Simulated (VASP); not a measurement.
# Ti (P6_3/mmc) in VASP: single point with PBEsol

Aim: the single point of Ti with PBEsol.

All numbers are computed with VASP 6.6.1; they aren't measurements. Logs are shortened: lines on timing, memory, paths and dates and some standing lists are left out, and cuts for length are marked.

### Step 1. The cell of the first run

Symmetry: P6_3/mmc, No. 194, hexagonal system. Conventional cell: a = 2.901 Å, b = 2.901 Å, c = 4.591 Å, α = 90.00°, β = 90.00°, γ = 120.00°. Ti (site symmetry -6m2) has 12 Ti at 2.84 to 2.90 Å within 3.7 Å.

### Step 2. Single point, PBEsol

INCAR

```
SYSTEM = Ti
ALGO = Normal
EDIFF = 1E-6
ENCUT = 500
GGA = PS
GGA_COMPAT = .FALSE.
ISIF = 2
ISMEAR = 0
LASPH = .TRUE.
LCHARG = .FALSE.
LREAL = .FALSE.
LWAVE = .FALSE.
NBANDS = 19
NELM = 120
PREC = Accurate
SIGMA = 0.1
```

KPOINTS

```
k-points
0
G
  18 18 10
  0 0 0
```

POSCAR

```
Ti
1.0
    2.9005890620      0.0000000000      0.0000000000
   -1.4502945310      2.5119838136      0.0000000000
    0.0000000000      0.0000000000      4.5906104195
Ti
2
Direct
    0.3333333333      0.6666666667      0.2500000000
    0.6666666667      0.3333333333      0.7500000000
```

Potentials or basis: VASP PAW PBE potentials, release 64 (Ti_sv).

On the command line:

```sh
> cat potpaw_PBE.64/Ti_sv/POTCAR > POTCAR
> mpirun -np 1 vasp_std > vasp.out
```

OUTCAR:

```text
SYSTEM = Ti
   EDIFF = 1E-6
   ENCUT = 500
   GGA = PS
   ISIF = 2
   ISMEAR = 0
   LASPH = .TRUE.
   LREAL = .FALSE.
   NELM = 120
   PREC = Accurate

 ion  position               nearest neighbor table
   1  0.333  0.667  0.250-   2 2.84   2 2.84   2 2.84   2 2.84   2 2.84   2 2.84
   2  0.667  0.333  0.750-   1 2.84   1 2.84   1 2.84   1 2.84   1 2.84   1 2.84

  LATTYP: Found a hexagonal cell.
 ALAT       =     2.9005890620
 C/A-ratio  =     1.5826476351

  Lattice vectors:

 A1 = (   2.9005890620,   0.0000000000,   0.0000000000)
 A2 = (  -1.4502945310,   2.5119838136,   0.0000000000)
 A3 = (   0.0000000000,   0.0000000000,   4.5906104195)

Analysis of symmetry for initial positions (statically):
=====================================================================
 Subroutine PRICEL returns:
 Original cell was already a primitive cell.

 Routine SETGRP: Setting up the symmetry group for a
 hexagonal supercell.

 Subroutine GETGRP returns: Found 24 space group operations
 (whereof 12 operations were pure point group operations)
 out of a pool of 24 trial point group operations.

The static configuration has the point symmetry D_3d.
 The point group associated with its full space group is D_6h.

Analysis of symmetry for dynamics (positions and initial velocities):
=====================================================================
 Subroutine PRICEL returns:
 Original cell was already a primitive cell.

 Routine SETGRP: Setting up the symmetry group for a
 hexagonal supercell.

 Subroutine GETGRP returns: Found 24 space group operations
 (whereof 12 operations were pure point group operations)
 out of a pool of 24 trial point group operations.

The dynamic configuration has the point symmetry D_3d.
 The point group associated with its full space group is D_6h.

 Subroutine INISYM returns: Found 24 space group operations
 (whereof 12 operations are pure point group operations),
 and found     1 'primitive' translations

----------------------------------------------------------------------------------------

                                     Primitive cell

  volume of cell :      33.4483

  direct lattice vectors                    reciprocal lattice vectors
     2.900589062  0.000000000  0.000000000     0.344757557  0.199045869  0.000000000
    -1.450294531  2.511983814  0.000000000     0.000000000  0.398091737  0.000000000
     0.000000000  0.000000000  4.590610419     0.000000000  0.000000000  0.217835954

  length of vectors
     2.900589062  2.900589062  4.590610419     0.398091737  0.398091737  0.217835954

  position of ions in fractional coordinates (direct lattice)
     0.333333333  0.666666667  0.250000000
     0.666666667  0.333333333  0.750000000

  ion indices of the primitive-cell ions
   primitive index   ion index
                 1           1
                 2           2

----------------------------------------------------------------------------------------

 KPOINTS: k-points

Automatic generation of k-mesh.
 Grid dimensions read from file:
 generate k-points for:   18   18   10

 Generating k-lattice:

  Cartesian coordinates                     Fractional coordinates (reciprocal lattice)
     0.019153198  0.011058104  0.000000000     0.055555556  0.000000000  0.000000000
     0.000000000  0.022116208  0.000000000     0.000000000  0.055555556  0.000000000
     0.000000000  0.000000000  0.021783595     0.000000000  0.000000000  0.100000000

  Length of vectors
     0.022116208  0.022116208  0.021783595

  Shift w.r.t. Gamma in fractional coordinates (k-lattice)
     0.000000000  0.000000000  0.000000000

 Subroutine IBZKPT returns following result:
 ===========================================

 Found    222 irreducible k-points:

 Following reciprocal coordinates:
            Coordinates               Weight
  0.000000  0.000000  0.000000      1.000000
  0.055556 -0.000000  0.000000      6.000000
  0.111111 -0.000000  0.000000      6.000000
  0.166667  0.000000  0.000000      6.000000
  0.222222 -0.000000  0.000000      6.000000
  0.277778 -0.000000  0.000000      6.000000
[... 16 lines left out ...]
  0.333333  0.111111  0.000000     12.000000
  0.388889  0.111111  0.000000     12.000000
 [... further k-points ...]
   k-points           NKPTS =    222   k-points in BZ     NKDIM =    222   number of bands    NBANDS=     19
   number of dos      NEDOS =    301   number of ions     NIONS =      2
   total plane-waves  NPLWV =  20736
   dimension x,y,z NGX =    24 NGY =   24 NGZ =   36
   dimension x,y,z NGXF=    48 NGYF=   48 NGZF=   72
   ions per type =               2
   NGX,Y,Z   is equivalent  to a cutoff of  13.76, 13.76, 13.04 a.u.
   NGXF,Y,Z  is equivalent  to a cutoff of  27.51, 27.51, 26.07 a.u.
 SYSTEM =  Ti
   PREC   = accura    normal or accurate (medium, high low for compatibility)
   ISTART =      0    job   : 0-new  1-cont  2-samecut
   ICHARG =      2    charge: 1-file 2-atom 10-const
   ISPIN  =      1    spin polarized calculation?
   LNONCOLLINEAR =      F non collinear calculations
   LSORBIT =      F    spin-orbit coupling
   LASPH  =      T    aspherical Exc in radial PAW
   ENCUT  =  500.0 eV  36.75 Ry    6.06 a.u.   5.29  5.29  8.37*2*pi/ulx,y,z
   NELM   =    120;   NELMIN=  2; NELMDL= -5     # of ELM steps
   EDIFF  = 0.1E-05   stopping-criterion for ELM
   LREAL  =      F    real-space projection
   EDIFFG = 0.1E-04   stopping-criterion for IOM
   NSW    =      0    number of steps for IOM
   IBRION =     -1    ionic relax: 0-MD 1-quasi-New 2-CG
   NFREE  =      0    steps in history (QN), initial steepest desc. (CG)
   ISIF   =      2    stress and relaxation
   ISYM   =      2    0-nonsym 1-usesym 2-fastsym
   POTIM  = 0.5000    time-step for ionic-motion
   TEBEG  =    0.0;   TEEND  =   0.0 temperature during run
   PSTRESS=    0.0 pullay stress
   NELECT =      24.0000    total number of electrons
   NUPDOWN=      -1.0000    fix difference up-down
   EMIN   =  10.00;   EMAX   =-10.00  energy-range for DOS
   EFERMI =   0.00;   METHOD = LEGACY
   ISMEAR =     0;   SIGMA  =   0.10  broadening in eV -4-tet -1-fermi 0-gaus
   EFERMI_NEDOS =   21; number of points for ismear=-14 and -15
   IALGO  =     38    algorithm
   IMIX   =      4    mixing-type and parameters
     AMIX     =   0.40;   BMIX     =  1.00
     AMIX_MAG =   1.60;   BMIX_MAG =  1.00
  volume/ion in A,a.u.               =      16.72       112.86
  Fermi-wavevector in a.u.,A,eV,Ry     =   1.465618  2.769616 29.225801  2.148036
  Thomas-Fermi vector in A             =   2.581453
   LORBIT       =      0    0 simple, 1 ext, 2 COOP (PROOUT), +10 PAW based schemes
   GGA     = PS    functional components
   LHFCALC =     F    Hartree Fock is set to
   AEXX    =    0.0000 exact exchange contribution
   IVDW    =     0    specifies the selected vdW correction
   LEPSILON=     F    determine dielectric tensor
   LRPA    =     F    only Hartree local field effects (RPA)
 non-spin polarized calculation
 Gauss-broadening in eV      SIGMA  =   0.10
  energy-cutoff  :      500.00
  volume of cell :       33.45
 maximum number of plane-waves:       868
 NGX is ok and might be reduce to    24

 number of electron      23.9999999 magnetization

 Free energy of the ion-electron system (eV)
  ---------------------------------------------------
  ext. energy  EPLUGINS =         0.00000000
  ---------------------------------------------------
  free energy    TOTEN  =       -16.68379246 eV

  energy without entropy =      -16.67460571  energy(sigma->0) =      -16.67919909

 E-fermi :   8.6206     XC(G=0): -11.8173

 val. band max:        8.6084084785   @ k =   0.0000   0.0000   0.4000
 cond. band min:       8.6264838479   @ k =   0.2778   0.2778   0.4000
 fundamental gap:      0.0180753694
 Fermi energy:         8.6206475487

 k-point     1 :       0.0000    0.0000    0.0000
  band No.  band energies     occupation
      1     -47.9546      2.00000
      2     -47.7916      2.00000
      3     -24.6938      2.00000
      4     -23.9611      2.00000
      5     -23.9611      2.00000
      6     -23.8809      2.00000
[... 11 lines left out ...]
     18      10.2926      0.00000
     19      11.9179      0.00000

 k-point     2 :       0.0556   -0.0000    0.0000
  band No.  band energies     occupation
      1     -47.9510      2.00000
      2     -47.7902      2.00000
      3     -24.6860      2.00000
      4     -23.9772      2.00000
      5     -23.9666      2.00000
      6     -23.8842      2.00000
[... 11 lines left out ...]
     18      10.2400      0.00000
     19      11.9469      0.00000

 k-point     3 :       0.1111   -0.0000    0.0000
  band No.  band energies     occupation
      1     -47.9405      2.00000
      2     -47.7861      2.00000
      3     -24.6631      2.00000
      4     -24.0237      2.00000
      5     -23.9818      2.00000
      6     -23.9110      2.00000
[... 11 lines left out ...]
     18      10.1613      0.00000
     19      12.0194      0.00000

 k-point     4 :       0.1667    0.0000    0.0000
  band No.  band energies     occupation
      1     -47.9240      2.00000
      2     -47.7802      2.00000
      3     -24.6265      2.00000
      4     -24.0952      2.00000
      5     -24.0047      2.00000
      6     -23.9830      2.00000
[... 407 lines left out ...]
     18      12.0340      0.00000
     19      12.2399      0.00000

 k-point    23 :       0.3333    0.1111    0.0000
  band No.  band energies     occupation
      1     -47.8301      2.00000
      2     -47.7607      2.00000
      3     -24.4257      2.00000
      4     -24.3892      2.00000
      5     -24.3047      2.00000
      6     -24.1298      2.00000
[... 11 lines left out ...]
     18      12.2624      0.00000
     19      12.5470      0.00000

 k-point    24 :       0.3889    0.1111    0.0000
  band No.  band energies     occupation
      1     -47.8152      2.00000
      2     -47.7617      2.00000
      3     -24.4700      2.00000
      4     -24.3434      2.00000
      5     -24.3339      2.00000
      6     -24.1512      2.00000
[... 11 lines left out ...]
     18      12.2748      0.00000
     19      13.0632      0.00000

 [... further k-points ...]

------------------------ aborting loop because EDIFF is reached ----------------------------------------

  FORCE on cell =-STRESS in cart. coord.  units (eV):
  Direction    XX          YY          ZZ          XY          YZ          ZX
  --------------------------------------------------------------------------------------
  -------------------------------------------------------------------------------------
  Total       -0.0597677     -0.0597677     -0.0614871      0.0000000      0.0000000      0.0000000
  in kB       -2.8628852     -2.8628852     -2.9452412      0.0000000      0.0000000      0.0000000
  external PRESSURE =      -2.8903372 kB  Pullay stress =       0.0000000 kB

 VOLUME and BASIS-vectors are now :
 -----------------------------------------------------------------------------
  energy-cutoff  :      500.00
  volume of cell :       33.45
      direct lattice vectors                 reciprocal lattice vectors
     2.900589062  0.000000000  0.000000000     0.344757557  0.199045869  0.000000000
    -1.450294531  2.511983814  0.000000000     0.000000000  0.398091737  0.000000000
     0.000000000  0.000000000  4.590610419     0.000000000  0.000000000  0.217835954

 POSITION                                       TOTAL-FORCE (eV/Angst)
 -----------------------------------------------------------------------------------
     -0.00000      1.67466      1.14765         0.000000     -0.000000      0.000000
      1.45029      0.83733      3.44296        -0.000000      0.000000      0.000000
 -----------------------------------------------------------------------------------
    total drift:                                0.000000     -0.000000      0.000000

  FREE ENERGIE OF THE ION-ELECTRON SYSTEM (eV)
  ---------------------------------------------------
  free  energy   TOTEN  =       -16.6837924619 eV

  energy  without entropy=      -16.6746057095  energy(sigma->0) =      -16.67919909
```

Run time: 79 s. Hardware: 1 thread of Intel Xeon (Emerald Rapids), shared host; peak memory 0.23 GiB.

Results:

* Free energy: -16.6838 eV
* Pressure: -0.3 GPa
* Band gap on the k mesh: zero (bands 12 and 13 overlap by 1.11 eV)

Levels at points of the mesh, in eV from the Fermi level:
```tsv
k point	band 8	band 9	band 10	band 11	band 12	band 13	band 14	band 15	band 16	band 17
(0.00, 0.00, 0.00)	-32.47	-6.31	-2.80	0.78	0.78	0.89	0.92	1.31	1.31	1.67
(0.50, 0.00, 0.00)	-32.55	-2.41	-2.28	-1.96	-0.59	0.46	0.65	1.23	3.51	3.75
(0.00, 0.00, 0.50)	-32.52	-4.39	-4.39	0.08	0.08	0.68	0.68	0.68	0.68	2.93
(0.50, 0.00, 0.50)	-32.65	-2.66	-2.66	-0.87	-0.87	1.43	1.43	1.79	1.79	3.65
```

Caveat: the PAW data sets were made with another functional, which shifts forces and pressure a little.
